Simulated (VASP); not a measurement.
Set up this calculation in VASP 6.6.1, as the native input.

```yaml
Task: single point
Functional: PBE
Potentials_or_basis: VASP PAW PBE potentials, release 64 (Mo_sv, Ru_pv)
Cutoff: 520 eV
k_mesh: 18 × 18 × 4
Occupations: gaussian, width 0.1 eV
Spin: no spin polarisation
Dipole_correction: no
Further_INCAR_settings: ALGO = Fast; EDIFF = 1e-07; NBANDS = 51
```

The structure of MoRu2 lies in POSCAR:

```
MoRu2
1.0
    2.7534983880      0.0000000000      0.0000000000
   -1.3767491940      2.3845995533      0.0000000000
    0.0000000000      0.0000000000     13.1902409271
Mo Ru
2 4
Direct
    0.3333333333      0.6666666667      0.8306716872
    0.3333333333      0.6666666667      0.1693283128
    0.3333333333      0.6666666667      0.5000000000
    0.6666666667      0.3333333333      0.0000000000
    0.6666666667      0.3333333333      0.3377064704
    0.6666666667      0.3333333333      0.6622935296
```

One way to write it, as run:

INCAR

```
PREC     = Accurate       # precision mode
ENCUT    = 520            # plane-wave cutoff, eV
EDIFF    = 1E-7           # SCF threshold, eV
ISMEAR   = 0              # smearing method
SIGMA    = 0.1            # smearing width, eV
LREAL    = False          # projectors in reciprocal space
LASPH    = True           # aspherical terms in the spheres
NELM     = 100            # most SCF steps
ALGO     = Fast           # electronic algorithm
ISIF     = 2              # what is computed and relaxed
LWAVE    = False          # write WAVECAR
LCHARG   = True           # write CHGCAR
GGA      = PE             # functional
LELF     = True           # ELF
LVHAR    = True         
NBANDS   = 51             # bands
```

KPOINTS

```
Automatic mesh
0
Gamma
  18 18 4
```

Potentials or basis: VASP PAW PBE potentials, release 64 (Mo_sv, Ru_pv).

Launch:

```sh
$ cat potpaw_PBE.64/Mo_sv/POTCAR potpaw_PBE.64/Ru_pv/POTCAR > POTCAR
$ mpirun -np 1 vasp_std > vasp.out
```

Results of the run:

* Pressure: 0.2 GPa
* Largest force: 0.016 eV/Å
* Band gap on the k mesh: zero (bands 42 and 43 overlap by 2.45 eV)

Wall time 6.2 min on 1 thread of Intel(R) Xeon(R) 6975P-C (Granite Rapids), on a shared host, peak memory 0.46 GiB.
